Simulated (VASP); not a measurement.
Wanted: the native input for a VASP 6.6.1 run.

- Task: relaxation of the atoms
- Functional: PBE
- Potentials or basis: VASP PAW PBE potentials, release 64 (Si)
- Cutoff: 520 eV
- k mesh: 2 × 2 × 2
- Occupations: gaussian, width 0.02 eV
- Spin: no spin polarisation
- Dipole correction: no
- Further INCAR settings: LREAL = Auto; ALGO = Normal; EDIFF = 1e-06; IBRION = 2; EDIFFG = -0.03; NSW = 80

The structure of Si (a cell with a defect) lies in POSCAR:

```
Si
1.0
    0.0000000000      5.4300000000      5.4300000000
    5.4300000000      0.0000000000      5.4300000000
    5.4300000000      5.4300000000      0.0000000000
Si
17
Direct
    0.0000000000      0.0000000000      0.0000000000
    0.1250000000      0.1250000000      0.1250000000
    0.0000000000      0.0000000000      0.5000000000
    0.1250000000      0.1250000000      0.6250000000
    0.0000000000      0.5000000000      0.0000000000
    0.1250000000      0.6250000000      0.1250000000
    0.0000000000      0.5000000000      0.5000000000
    0.1250000000      0.6250000000      0.6250000000
    0.5000000000      0.0000000000      0.0000000000
    0.6250000000      0.1250000000      0.1250000000
    0.5000000000      0.0000000000      0.5000000000
    0.6250000000      0.1250000000      0.6250000000
    0.5000000000      0.5000000000      0.0000000000
    0.6250000000      0.6250000000      0.1250000000
    0.5000000000      0.5000000000      0.5000000000
    0.6250000000      0.6250000000      0.6250000000
    0.8765571000      0.3750169000      0.3709116000
```

One way to write it, as run:

INCAR

```
ALGO = Normal ; EDIFF = 1E-6
EDIFFG = -0.03 ; ENCUT = 520
GGA = PE ; IBRION = 2
ISIF = 2 ; ISMEAR = 0
LASPH = T ; LCHARG = F
LREAL = Auto ; LWAVE = F
NELM = 60 ; NSW = 80
PREC = Accurate ; SIGMA = 0.02
```

KPOINTS

```
k-points
0
Gamma
  2 2 2
```

Potentials or basis: VASP PAW PBE potentials, release 64 (Si).

Command:

```console
$ cat potpaw_PBE.64/Si/POTCAR > POTCAR
$ mpirun -np 1 vasp_std > vasp.out
```

Results of the run:

```yaml
Energy_gained_by_relaxing: 7.2 meV/atom
Ionic_steps: 6
Pressure_after_relaxing: 5.4 GPa
Largest_force_after_relaxing: 0.016 eV/Å
Band_gap_on_the_k_mesh: zero (bands 34 and 35 overlap by 0.25 eV)
```

Caveat: the k points lie up to 0.50 Å⁻¹ apart.

Wall time 5.6 min on 1 thread of Intel(R) Xeon(R) 6975P-C (Granite Rapids), with other jobs on the host, peak memory 0.51 GiB.
